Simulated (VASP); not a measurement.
## Si: single point with LDA

The system is Si.

```xyz
8
Lattice="6.8580 -1.9083 0.0020 6.8580 1.9083 0.0020 -0.7390 0.0000 6.2468" Properties=species:S:1:pos:R:3 pbc="T T T"
Si    0.1126    0.0000    5.4555
Si   12.8645    0.0000    0.7953
Si    7.1843    0.0000    4.0828
Si    5.7928    0.0000    2.1680
Si    2.8723    0.0000    0.3578
Si   10.1048    0.0000    5.8930
Si    9.5394    0.0000    3.6615
Si    3.4377    0.0000    2.5893
```

```
Program                : VASP 6.6.1
Task                   : single point
Functional             : LDA
Potentials or basis    : VASP PAW LDA potentials, release 64 (Si)
Cutoff                 : 520 eV
k mesh                 : 10 × 10 × 6
Occupations            : gaussian, width 0.03 eV
Spin                   : no spin polarisation
Dipole correction      : no
Further INCAR settings : ALGO = Normal; EDIFF = 1e-06; NBANDS = 26
```

```
Pressure               : 0.1 GPa
Largest force          : 0.005 eV/Å
Band gap on the k mesh : 0.13 eV (least direct gap 0.41 eV)
```

Forces in eV/Å, atoms in the order of the input:
```
Si  -0.005  0.000  0.001
Si   0.005  0.000 -0.001
Si  -0.002  0.000 -0.001
Si   0.002  0.000  0.001
Si  -0.003  0.000 -0.001
Si   0.003  0.000  0.001
Si   0.002  0.000 -0.001
Si  -0.002  0.000  0.001
```

Levels at points of the mesh, in eV from the valence-band top:
```tsv
k point	band 12	band 13	band 14	band 15	band 16	band 17	band 18	band 19	band 20	band 21
(0.00, 0.00, 0.00)	-1.19	-0.89	-0.78	-0.38	0.00	0.41	1.39	1.60	1.92	2.18
(0.50, 0.00, 0.00)	-3.33	-3.01	-2.88	-2.27	-1.96	0.67	1.42	1.74	2.47	2.95
(0.50, 0.50, 0.00)	-1.66	-1.46	-1.17	-0.79	-0.43	0.23	1.08	2.08	2.25	2.28
(0.00, 0.00, 0.50)	-2.22	-1.48	-1.36	-1.08	-0.98	0.80	1.19	1.70	2.48	2.49
(0.50, 0.00, 0.50)	-3.27	-2.25	-2.01	-1.80	-1.49	0.89	1.29	1.46	1.61	2.31
(0.50, 0.50, 0.50)	-2.38	-2.17	-1.57	-1.18	-0.80	0.13	1.18	1.24	2.15	2.92
```

Wall time 29 min on 1 thread of Intel Xeon 8259CL, with other jobs on the host, peak memory 0.62 GiB.

A k mesh can miss the band edges.
